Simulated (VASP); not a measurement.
# Zr5N2 in VASP: notebook

The runs below take Zr5N2 through single point, with PBE.

Program: VASP 6.6.1. These are calculated values, not measurements. Logs are shortened: lines on timing, memory, paths and dates and some standing lists are left out, and cuts for length are marked.

### Step 1. The cell of the first run

It takes space group P-3m1 (No. 164, trigonal). The conventional cell has a = 3.229 Å, b = 3.229 Å, c = 13.254 Å, α = 90.00°, β = 90.00°, γ = 120.00°. Within 3.0 Å of Zr (site symmetry -3m) lie 6 N at 2.28 Å. Zr (site symmetry 3m) has 3 N at 2.30 Å within 3.0 Å. Zr (site symmetry 3m) has 12 Zr at 3.19 to 3.27 Å and 1 N at 4.03 Å within 4.2 Å. N (site symmetry 3m) has 6 Zr at 2.28 to 2.30 Å within 3.0 Å.

### Step 2. Single point, PBE

File INCAR:

```
SYSTEM = Zr5N2
PREC = Accurate
ENCUT = 520
EDIFF = 1E-7
ISMEAR = 0
SIGMA = 0.2
LREAL = .False.
LASPH = .True.
NELM = 60
ALGO = Normal
ISIF = 2
LWAVE = .False.
LCHARG = .True.
GGA = PE
LELF = .True.
LVHAR = .True.
NBANDS = 44
```

File KPOINTS:

```
regular mesh
0
Gamma
  6 6 2
  0 0 0
```

File POSCAR:

```
Zr5N2
1.0
    3.2285128938      0.0000000000      0.0000000000
   -1.6142564469      2.7959741825      0.0000000000
    0.0000000000      0.0000000000     13.2538815854
Zr N
5 2
Direct
    0.0000000000      0.0000000000      0.0000000000
    0.6666666667      0.3333333333      0.7997675145
    0.3333333333      0.6666666667      0.2002324855
    0.3333333333      0.6666666667      0.5974286219
    0.6666666667      0.3333333333      0.4025713781
    0.3333333333      0.6666666667      0.9011283227
    0.6666666667      0.3333333333      0.0988716773
```

Potentials or basis: VASP PAW PBE potentials, release 64 (Zr_sv, N).

The run is started by

```sh
cat potpaw_PBE.64/Zr_sv/POTCAR potpaw_PBE.64/N/POTCAR > POTCAR
mpirun -np 1 vasp_std > vasp.out
```

OUTCAR:

```text
SYSTEM = Zr5N2
   PREC = Accurate
   ENCUT = 520
   EDIFF = 1E-7
   ISMEAR = 0
   LREAL = .False.
   LASPH = .True.
   NELM = 60
   ISIF = 2
   GGA = PE

 ion  position               nearest neighbor table
   1  0.000  0.000  0.000-   6 2.28   7 2.28   7 2.28   6 2.28   7 2.28   6 2.28   2 3.24   3 3.24
                             3 3.24   2 3.24   2 3.24   3 3.24
   2  0.667  0.333  0.800-   6 2.30   6 2.30   6 2.30   1 3.24   1 3.24   1 3.24   4 3.27   4 3.27
                             4 3.27
   3  0.333  0.667  0.200-   7 2.30   7 2.30   7 2.30   1 3.24   1 3.24   1 3.24   5 3.27   5 3.27
                             5 3.27
   4  0.333  0.667  0.597-   5 3.19   5 3.19   5 3.19   2 3.27   2 3.27   2 3.27
   5  0.667  0.333  0.403-   4 3.19   4 3.19   4 3.19   3 3.27   3 3.27   3 3.27
   6  0.333  0.667  0.901-   1 2.28   1 2.28   1 2.28   2 2.30   2 2.30   2 2.30
   7  0.667  0.333  0.099-   1 2.28   1 2.28   1 2.28   3 2.30   3 2.30   3 2.30

  LATTYP: Found a hexagonal cell.
 ALAT       =     3.2285128938
 C/A-ratio  =     4.1052589912

  Lattice vectors:

 A1 = (   3.2285128938,   0.0000000000,   0.0000000000)
 A2 = (  -1.6142564469,   2.7959741825,   0.0000000000)
 A3 = (   0.0000000000,   0.0000000000,  13.2538815854)

Analysis of symmetry for initial positions (statically):
=====================================================================
 Subroutine PRICEL returns:
 Original cell was already a primitive cell.

 Routine SETGRP: Setting up the symmetry group for a
 hexagonal supercell.

 Subroutine GETGRP returns: Found 12 space group operations
 (whereof 12 operations were pure point group operations)
 out of a pool of 24 trial point group operations.

The static configuration has the point symmetry D_3d.

Analysis of symmetry for dynamics (positions and initial velocities):
=====================================================================
 Subroutine PRICEL returns:
 Original cell was already a primitive cell.

 Routine SETGRP: Setting up the symmetry group for a
 hexagonal supercell.

 Subroutine GETGRP returns: Found 12 space group operations
 (whereof 12 operations were pure point group operations)
 out of a pool of 24 trial point group operations.

The dynamic configuration has the point symmetry D_3d.

 Subroutine INISYM returns: Found 12 space group operations
 (whereof 12 operations are pure point group operations),
 and found     1 'primitive' translations

----------------------------------------------------------------------------------------

                                     Primitive cell

  volume of cell :     119.6407

  direct lattice vectors                    reciprocal lattice vectors
     3.228512894  0.000000000  0.000000000     0.309740129  0.178828547  0.000000000
    -1.614256447  2.795974183  0.000000000     0.000000000  0.357657094  0.000000000
     0.000000000  0.000000000 13.253881585     0.000000000  0.000000000  0.075449595

  length of vectors
     3.228512894  3.228512894 13.253881585     0.357657094  0.357657094  0.075449595

  position of ions in fractional coordinates (direct lattice)
     0.000000000  0.000000000  0.000000000
     0.666666667  0.333333333  0.799767514
     0.333333333  0.666666667  0.200232486
     0.333333333  0.666666667  0.597428622
     0.666666667  0.333333333  0.402571378
     0.333333333  0.666666667  0.901128323
     0.666666667  0.333333333  0.098871677

  ion indices of the primitive-cell ions
   primitive index   ion index
                 1           1
                 2           2
                 3           3
                 4           4
                 5           5
                 6           6
                 7           7

----------------------------------------------------------------------------------------

 KPOINTS: regular mesh

Automatic generation of k-mesh.
 Grid dimensions read from file:
 generate k-points for:    6    6    2

 Generating k-lattice:

  Cartesian coordinates                     Fractional coordinates (reciprocal lattice)
     0.051623355  0.029804758  0.000000000     0.166666667 -0.000000000  0.000000000
     0.000000000  0.059609516  0.000000000     0.000000000  0.166666667  0.000000000
     0.000000000  0.000000000  0.037724798     0.000000000  0.000000000  0.500000000

  Length of vectors
     0.059609516  0.059609516  0.037724798

  Shift w.r.t. Gamma in fractional coordinates (k-lattice)
     0.000000000  0.000000000  0.000000000

 Subroutine IBZKPT returns following result:
 ===========================================

 Found     14 irreducible k-points:

 Following reciprocal coordinates:
            Coordinates               Weight
  0.000000  0.000000  0.000000      1.000000
  0.166667  0.000000  0.000000      6.000000
  0.333333  0.000000  0.000000      6.000000
  0.500000  0.000000  0.000000      3.000000
  0.166667  0.166667  0.000000      6.000000
  0.333333  0.166667  0.000000     12.000000
  0.333333  0.333333  0.000000      2.000000
  0.000000  0.000000  0.500000      1.000000
  0.166667  0.000000  0.500000      6.000000
  0.333333  0.000000  0.500000      6.000000
  0.500000  0.000000  0.500000      3.000000
  0.166667  0.166667  0.500000      6.000000
  0.333333  0.166667  0.500000     12.000000
  0.333333  0.333333  0.500000      2.000000
   k-points           NKPTS =     14   k-points in BZ     NKDIM =     14   number of bands    NBANDS=     44
   number of dos      NEDOS =    301   number of ions     NIONS =      7
   total plane-waves  NPLWV =  57600
   dimension x,y,z NGX =    24 NGY =   24 NGZ =  100
   dimension x,y,z NGXF=    48 NGYF=   48 NGZF=  200
   ions per type =               5   2
   NGX,Y,Z   is equivalent  to a cutoff of  12.36, 12.36, 12.54 a.u.
   NGXF,Y,Z  is equivalent  to a cutoff of  24.72, 24.72, 25.09 a.u.
 SYSTEM =  Zr5N2
   PREC   = accura    normal or accurate (medium, high low for compatibility)
   ISTART =      0    job   : 0-new  1-cont  2-samecut
   ICHARG =      2    charge: 1-file 2-atom 10-const
   ISPIN  =      1    spin polarized calculation?
   LNONCOLLINEAR =      F non collinear calculations
   LSORBIT =      F    spin-orbit coupling
   LASPH  =      T    aspherical Exc in radial PAW
   ENCUT  =  520.0 eV  38.22 Ry    6.18 a.u.   6.00  6.00 24.64*2*pi/ulx,y,z
   NELM   =     60;   NELMIN=  2; NELMDL= -5     # of ELM steps
   EDIFF  = 0.1E-06   stopping-criterion for ELM
   LREAL  =      F    real-space projection
   EDIFFG = 0.1E-05   stopping-criterion for IOM
   NSW    =      0    number of steps for IOM
   IBRION =     -1    ionic relax: 0-MD 1-quasi-New 2-CG
   NFREE  =      0    steps in history (QN), initial steepest desc. (CG)
   ISIF   =      2    stress and relaxation
   ISYM   =      2    0-nonsym 1-usesym 2-fastsym
   POTIM  = 0.5000    time-step for ionic-motion
   TEBEG  =    0.0;   TEEND  =   0.0 temperature during run
   PSTRESS=    0.0 pullay stress
   NELECT =      70.0000    total number of electrons
   NUPDOWN=      -1.0000    fix difference up-down
   EMIN   =  10.00;   EMAX   =-10.00  energy-range for DOS
   EFERMI =   0.00;   METHOD = LEGACY
   ISMEAR =     0;   SIGMA  =   0.20  broadening in eV -4-tet -1-fermi 0-gaus
   EFERMI_NEDOS =   21; number of points for ismear=-14 and -15
   IALGO  =     38    algorithm
   IMIX   =      4    mixing-type and parameters
     AMIX     =   0.40;   BMIX     =  1.00
     AMIX_MAG =   1.60;   BMIX_MAG =  1.00
  volume/ion in A,a.u.               =      17.09       115.34
  Fermi-wavevector in a.u.,A,eV,Ry     =   1.369245  2.587498 25.508647  1.874833
  Thomas-Fermi vector in A             =   2.495138
   LORBIT       =      0    0 simple, 1 ext, 2 COOP (PROOUT), +10 PAW based schemes
   GGA     = PE    functional components
   LHFCALC =     F    Hartree Fock is set to
   AEXX    =    0.0000 exact exchange contribution
   IVDW    =     0    specifies the selected vdW correction
   LEPSILON=     F    determine dielectric tensor
   LRPA    =     F    only Hartree local field effects (RPA)
 non-spin polarized calculation
 Gauss-broadening in eV      SIGMA  =   0.20
  energy-cutoff  :      520.00
  volume of cell :      119.64
 maximum number of plane-waves:      3270
   NGX = 13   NGY = 13   NGZ = 49

 number of electron      70.0000005 magnetization

 Free energy of the ion-electron system (eV)
  ---------------------------------------------------
  ext. energy  EPLUGINS =         0.00000000
  ---------------------------------------------------
  free energy    TOTEN  =       -66.28770008 eV

  energy without entropy =      -66.16885973  energy(sigma->0) =      -66.22827990

 E-fermi :   9.8997     XC(G=0): -11.5972

 val. band max:        9.8926452171   @ k =   0.0000   0.0000   0.5000
 cond. band min:       9.9005009706   @ k =   0.3333   0.3333   0.5000
 fundamental gap:      0.0078557535
 Fermi energy:         9.8997149644

 k-point     1 :       0.0000    0.0000    0.0000
  band No.  band energies     occupation
      1     -39.5501      2.00000
      2     -39.0275      2.00000
      3     -39.0239      2.00000
      4     -38.8613      2.00000
      5     -38.7870      2.00000
      6     -18.0412      2.00000
[... 36 lines left out ...]
     43      11.4840      0.00000
     44      11.8420      0.00000

 k-point     2 :       0.1667    0.0000    0.0000
  band No.  band energies     occupation
      1     -39.5246      2.00000
      2     -39.0041      2.00000
      3     -39.0012      2.00000
      4     -38.8369      2.00000
      5     -38.7711      2.00000
      6     -17.9632      2.00000
[... 36 lines left out ...]
     43      11.8549      0.00000
     44      12.0322      0.00000

 k-point     3 :       0.3333    0.0000    0.0000
  band No.  band energies     occupation
      1     -39.4731      2.00000
      2     -38.9570      2.00000
      3     -38.9555      2.00000
      4     -38.7849      2.00000
      5     -38.7416      2.00000
      6     -18.0092      2.00000
[... 506 lines left out ...]
     43      13.1954      0.00000
     44      13.5223      0.00000

 k-point    14 :       0.3333    0.3333    0.5000
  band No.  band energies     occupation
      1     -39.4342      2.00000
      2     -38.9211      2.00000
      3     -38.9211      2.00000
      4     -38.7325      2.00000
      5     -38.7325      2.00000
      6     -17.9349      2.00000
[... 36 lines left out ...]
     43      13.0762      0.00000
     44      13.5378      0.00000

------------------------ aborting loop because EDIFF is reached ----------------------------------------

  FORCE on cell =-STRESS in cart. coord.  units (eV):
  Direction    XX          YY          ZZ          XY          YZ          ZX
  --------------------------------------------------------------------------------------
  -------------------------------------------------------------------------------------
  Total        0.1468207      0.1468207      0.3026263      0.0000000      0.0000000     -0.0000000
  in kB        1.9661612      1.9661612      4.0526439      0.0000000      0.0000000     -0.0000000
  external PRESSURE =       2.6616554 kB  Pullay stress =       0.0000000 kB

 VOLUME and BASIS-vectors are now :
 -----------------------------------------------------------------------------
  energy-cutoff  :      520.00
  volume of cell :      119.64
      direct lattice vectors                 reciprocal lattice vectors
     3.228512894  0.000000000  0.000000000     0.309740129  0.178828547  0.000000000
    -1.614256447  2.795974183  0.000000000     0.000000000  0.357657094  0.000000000
     0.000000000  0.000000000 13.253881585     0.000000000  0.000000000  0.075449595

 POSITION                                       TOTAL-FORCE (eV/Angst)
 -----------------------------------------------------------------------------------
      0.00000      0.00000      0.00000        -0.000000      0.000000      0.000000
      1.61426      0.93199     10.60002         0.000000     -0.000000     -0.009465
     -0.00000      1.86398      2.65386         0.000000      0.000000      0.009465
     -0.00000      1.86398      7.91825        -0.000000      0.000000     -0.000386
      1.61426      0.93199      5.33563         0.000000     -0.000000      0.000386
     -0.00000      1.86398     11.94345         0.000000     -0.000000     -0.006105
      1.61426      0.93199      1.31043        -0.000000      0.000000      0.006105
 -----------------------------------------------------------------------------------
    total drift:                                0.000000      0.000000      0.000000

  FREE ENERGIE OF THE ION-ELECTRON SYSTEM (eV)
  ---------------------------------------------------
  free  energy   TOTEN  =       -66.2877000764 eV

  energy  without entropy=      -66.1688597253  energy(sigma->0) =      -66.22827990
```

Wall time 57 s (1 thread of Intel Xeon 6975P-C (Granite Rapids), shared host); peak memory 0.25 GiB.

Results:

```yaml
Free_energy: -66.2877 eV
Pressure: 0.3 GPa
Largest_force: 0.009 eV/Å
Band_gap_on_the_k_mesh: zero (bands 35 and 36 overlap by 0.34 eV)
```

Forces on the atoms (eV/Å):
```
Zr   0.000  0.000  0.000
Zr   0.000  0.000 -0.009
Zr   0.000  0.000  0.009
Zr   0.000  0.000  0.000
Zr   0.000  0.000  0.000
N    0.000  0.000 -0.006
N    0.000  0.000  0.006
```

Stress tensor (GPa, compression positive):
```
0.20 0.00 0.00
0.00 0.20 0.00
0.00 0.00 0.41
```

Caveat: the k points lie up to 0.37 Å⁻¹ apart.

(Continued in part 2 of 2.)

The gap in the log of VASP goes by the Fermi energy; the results here count the filled bands.